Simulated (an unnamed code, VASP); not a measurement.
**Two plane-wave programs on ScBe3**

```
Sc Be
1.0
    -2.01526    2.01526    2.85701
     2.01526   -2.01526    2.85701
     2.01526    2.01526   -2.85701
Sc Be
1 3
Direct
  0.00000 0.00000 0.00000
  0.50000 0.50000 0.00000
  0.25000 0.75000 0.50000
  0.75000 0.25000 0.50000
```

Alike in both runs: functional r2SCAN; k mesh 8 × 8 × 8; occupations gaussian, width 0.1 eV; no spin polarisation.

The unnamed code relaxed the structure, and its values are those at the end. VASP's run is a single point on that final structure, the one shown.

```csv
,VASP,unnamed code
version,VASP 6.6.1,unnamed code
potentials or method,"VASP PAW PBE potentials, release 64 (Sc_sv, Be)","scalar-relativistic, plane waves, PAW"
plane-wave cutoff (eV),520,500
valence electrons in the cell,17,17
```

VASP gave:

| Item | Value |
| --- | --- |
| gap on the k mesh at the Fermi level (eV) | none |
| pressure (GPa) | 0.2 |

Q: Estimate the unnamed code's values.

A: gap on the k mesh at the Fermi level (eV): none; pressure (GPa): -0.1.

VASP's potentials were made for PBE, not for r2SCAN. A gap of «none» marks a metal or a gap that the smearing closes. With one functional, cell and mesh, what is left measures potentials, basis and numerics.

How long it took:

|  | unnamed code | VASP |
| --- | --- | --- |
| wall time | 56 s | not given |
| run on | 1 thread | 1 core |
| processor | Arm Neoverse V2 | Intel Xeon Platinum 8559C (Emerald Rapids) |
| launch command | `dft run input.yaml --threads 1 --pin off --max-ram 2560MiB --backend cpu --events-out ev --progress --plain --runs-dir out` | `mpirun -np 1 vasp_std > vasp.out` |

Each time is that of a single run on a shared host, so it is rough. The unnamed code's time covers its whole relaxation, of 9 steps. The unnamed code was a development build.
